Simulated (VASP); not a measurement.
Set up this calculation in VASP 6.6.1, as the native input.

| Property | Result |
| --- | --- |
| Task | single point |
| Functional | PBE |
| Potentials or basis | VASP PAW PBE potentials, release 64 (V_sv, Sn_d, B, O) |
| Cutoff | 520 eV |
| k mesh | 5 × 5 × 5 |
| Occupations | fermi-dirac, width 0.1 eV |
| Spin | no spin polarisation |
| Hubbard terms | V d U = 2.33 eV |
| Dipole correction | no |
| k mesh for the DOS | 8 × 8 × 8 |
| Occupations for the DOS | tetrahedron |
| Further INCAR settings | ALGO = Normal; EDIFF = 1e-07 |

The system is VSnB2O6.

```xyz
10
Lattice="4.7760 0.0000 0.0000 -2.3880 4.1361 0.0000 0.0000 -2.7574 5.1216" Properties=species:S:1:pos:R:3 pbc="T T T"
V     0.0000    0.0000    0.0000
Sn    2.3880   -1.3787    2.5608
B     0.0000    0.0000    3.7552
B     2.3880    1.3787    1.3664
O     1.3743   -0.0641    3.7690
O    -0.6316    1.2222    3.7690
O     4.0333   -1.1581    3.7690
O     1.0137    1.4428    1.3526
O     3.0196    0.1565    1.3526
O    -1.6453    2.5368    1.3526
```

The input as run:

POSCAR

```
VSnB2O6
1.0
    4.7759633400      0.0000000000      0.0000000000
   -2.3879816700      4.1361078000      0.0000000000
    0.0000000000     -2.7574015400      5.1215982500
V Sn B O
1 1 2 6
Direct
    0.0000000000      0.0000000000      0.0000000000
    0.5000000000      0.0000000000      0.5000000000
    0.2444000000      0.4888000000      0.7332000000
    0.7556000000      0.5112000000      0.2668000000
    0.5253000000      0.4751000000      0.7359000000
    0.2608000000      0.7861000000      0.7359000000
    0.9498000000      0.2106000000      0.7359000000
    0.4747000000      0.5249000000      0.2641000000
    0.7392000000      0.2139000000      0.2641000000
    0.0502000000      0.7894000000      0.2641000000
```

INCAR.step1

```
  PREC = Accurate
  ENCUT = 520
  EDIFF = 1E-7
  ISMEAR = -1
  SIGMA = 0.1
  LREAL = F
  LASPH = T
  NELM = 150
  ALGO = Normal
  ISIF = 2
  LWAVE = F
  LCHARG = T
  LMAXMIX = 4
  LDAU = T
  LDAUTYPE = 2
  LDAUL = 2 -1 -1 -1
  LDAUU = 2.33 0 0 0
  LDAUJ = 0 0 0 0
  LDAUPRINT = 1
  GGA = PE
  NBANDS = 46
```

KPOINTS.step1

```
Automatic mesh
0
Gamma
  5 5 5
```

INCAR.step2

```
  PREC = Accurate
  ENCUT = 520
  EDIFF = 1E-7
  ISMEAR = -5
  SIGMA = 0.1
  LREAL = F
  LASPH = T
  NELM = 150
  ALGO = Normal
  ISIF = 2
  LWAVE = F
  LCHARG = F
  LMAXMIX = 4
  LDAU = T
  LDAUTYPE = 2
  LDAUL = 2 -1 -1 -1
  LDAUU = 2.33 0 0 0
  LDAUJ = 0 0 0 0
  LDAUPRINT = 1
  GGA = PE
  LORBIT = 10
  NEDOS = 1001
  ICHARG = 11
```

KPOINTS.step2

```
Automatic mesh
0
Gamma
  8 8 8
```

Potentials or basis: VASP PAW PBE potentials, release 64 (V_sv, Sn_d, B, O).

Command:

```console
$ cat potpaw_PBE.64/V_sv/POTCAR potpaw_PBE.64/Sn_d/POTCAR potpaw_PBE.64/B/POTCAR potpaw_PBE.64/O/POTCAR > POTCAR
$ cp INCAR.step1 INCAR
$ cp KPOINTS.step1 KPOINTS
$ mpirun -np 1 vasp_std > vasp.out
$ cp INCAR.step2 INCAR
$ cp KPOINTS.step2 KPOINTS
$ mpirun -np 1 vasp_std > vasp.out
```

It gave:

```yaml
Valence_electrons_inside_the_program's_atomic_spheres: V 11.19; Sn 12.37; B 2.18; O 5.17
```

Caveat: an odd number of electrons without spin polarisation forces a metal; a magnetic or distorted state may lie lower; the run has no spin polarisation; U without spin polarisation on a metal has little footing.

It took 2.7 min on 1 thread of Intel(R) Xeon(R) 6975P-C (Granite Rapids), on a shared host, peak memory 0.48 GiB.
